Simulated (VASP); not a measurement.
A run of VASP 6.6.1 is set up as follows.

Contents of INCAR:

```
SYSTEM = CaB3Sb3
ALGO = Normal
EDIFF = 1E-6
ENCUT = 500
GGA = PE
GGA_COMPAT = .False.
ISIF = 2
ISMEAR = 0
LASPH = .True.
LCHARG = .False.
LREAL = .False.
LWAVE = .False.
NBANDS = 26
NELM = 120
PREC = Accurate
SIGMA = 0.1
```

KPOINTS

```
k-points
0
Gamma
  4 4 4
  0 0 0
```

The input POSCAR:

```
CaB3Sb3
1.0
    5.1531731997      0.0000000000      0.0000000000
    0.0000000000      5.1531731997      0.0000000000
    0.0000000000      0.0000000000      5.1485670553
Ca B Sb
1 3 3
Direct
    0.0000000000      0.0000000000      0.5000000000
    0.0000000000      0.5000000000      0.5000000000
    0.5000000000      0.0000000000      0.5000000000
    0.0000000000      0.0000000000      0.0000000000
    0.0000000000      0.5000000000      0.0000000000
    0.5000000000      0.0000000000      0.0000000000
    0.5000000000      0.5000000000      0.5000000000
```

Potentials or basis: VASP PAW PBE potentials, release 64 (Ca_sv, B, Sb).

Command:

```bash
$ cat potpaw_PBE.64/Ca_sv/POTCAR potpaw_PBE.64/B/POTCAR potpaw_PBE.64/Sb/POTCAR > POTCAR
$ mpirun -np 1 vasp_std > vasp.out
```

Q: Predict the pressure.

A: 0.0 GPa.

Q: What does it give for the band gap on the k mesh?

A: Zero (bands 17 and 18 overlap by 1.27 eV).

Stress tensor (GPa, compression positive):
```
-0.05  0.00  0.00
 0.00 -0.05  0.00
 0.00  0.00  0.09
```

Caveat: spin-orbit coupling is left out, which moves the levels of the heavy elements.

Run time: the PBE single point behind this (7 atoms in its input) took 78 s (wall time) on one MPI rank of Intel Xeon (Emerald Rapids). The host was shared with other jobs.
